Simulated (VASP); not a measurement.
Here is a VASP 6.6.1 calculation.

The input INCAR:

```
SYSTEM = TePb
ALGO = Normal ; EDIFF = 1E-6
ENCUT = 520 ; GGA = PS
ISIF = 2 ; ISMEAR = -1
LASPH = .TRUE. ; LCHARG = .TRUE.
LELF = .TRUE. ; LREAL = .FALSE.
LVHAR = .TRUE. ; LWAVE = .FALSE.
NBANDS = 50 ; NELM = 100
PREC = Accurate ; SIGMA = 0.05
```

KPOINTS

```
k-points
0
G
  6 6 1
  0 0 0
```

File POSCAR:

```
TePb
1.0
    3.2200000000      3.2200000000      0.0000000000
   -3.2200000000      3.2200000000      0.0000000000
    0.0000000000      0.0000000000     22.6600000000
Te Pb
4 4
Direct
    0.4986860000      0.5002400000      0.2842840000
    0.4988180000      0.4992200000      0.5700100000
    0.9995130000      0.9997260000      0.4303480000
    0.9988260000      0.9983920000      0.7160030000
    0.0018690000      0.9978100000      0.2963390000
    0.9991090000      0.0004370000      0.5801250000
    0.5009050000      0.4994350000      0.4202050000
    0.5008120000      0.5024690000      0.7039400000
```

Potentials or basis: VASP PAW PBE potentials, release 64 (Te, Pb_d).

Command:

```bash
$ cat potpaw_PBE.64/Te/POTCAR potpaw_PBE.64/Pb_d/POTCAR > POTCAR
$ mpirun -np 1 vasp_std > vasp.out
```

Question: Predict the largest force.

Answer: 0.027 eV/Å.

Question: Predict the band gap on the k mesh.

Answer: 1.20 eV.

Forces in eV/Å, atoms in the order of the input:
```
Te   0.012  0.000  0.011
Te  -0.002  0.001 -0.027
Te   0.002  0.001  0.020
Te  -0.006  0.012 -0.009
Pb  -0.011  0.000 -0.006
Pb   0.004  0.000  0.004
Pb  -0.003 -0.002 -0.006
Pb   0.005 -0.012  0.012
```

Caveat: there is no dipole correction, which matters where the two faces differ; the PAW data sets were made with another functional, which shifts forces and pressure a little; spin-orbit coupling is left out, which moves the levels of the heavy elements.

Run time: the PBEsol single point behind this (8 atoms in its input) took 12 min (wall time) on one MPI rank of Intel Xeon (Emerald Rapids). The host was shared with other jobs, which can slow a run.
